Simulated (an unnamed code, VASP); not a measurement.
# Two plane-wave programs on SnSe

```xyz
4
Lattice="-4.2853 0.0000 0.0000 0.0000 -4.2853 0.0000 0.0000 0.0000 16.9907" Properties=species:S:1:pos:R:3 pbc="T T T"
Sn   -2.1427    0.0000    4.0911
Sn    0.0000   -2.1427    6.8996
Se   -2.1427    0.0000    6.7707
Se    0.0000   -2.1427    4.2200
```

Alike in both runs: task single point; functional r2SCAN; k mesh 6 × 6 × 3; occupations gaussian, width 0.05 eV; no spin polarisation.

|  | VASP | unnamed code |
| --- | --- | --- |
| version | VASP 6.6.1 | unnamed code |
| potentials or method | VASP PAW PBE potentials, release 64 (Sn_d, Se) | scalar-relativistic, plane waves, PAW |
| plane-wave cutoff (eV) | 520 | 500 |
| valence electrons in the cell | 40 | 60 |

```csv
,VASP,unnamed code,unnamed code less VASP
gap on the k mesh at the Fermi level (eV),1.77,1.78,+0.006
least direct gap on the mesh (eV),1.77,1.78,+0.006
rms of the force components (eV/Å),0.005,0.006,+0.0012
```

VASP's potentials were made for PBE, not for r2SCAN. Atom by atom the forces differ by 0.006 eV/Å (rms over components). VASP's potentials hold 40 valence electrons a cell and the unnamed code's 60, so a difference there can come from the potentials and not from the codes.

Cost of the runs:

|  | VASP | unnamed code |
| --- | --- | --- |
| wall time | not given | 10 s |
| run on | 1 core | 2 threads |
| processor | Intel Xeon Platinum 8488C (Sapphire Rapids) | Intel Xeon Platinum 8488C (Sapphire Rapids) |
| launch command | `mpirun -np 1 vasp_std > vasp.out` | `dft run input.yaml --threads 2 --pin off --max-ram 5120MiB --backend cpu --events-out ev --progress --plain --runs-dir out` |

Each time is that of a single run on a shared host, so it is rough. A run may also have computed things that aren't shown. The unnamed code was a development build. These times show the scale of the cost.
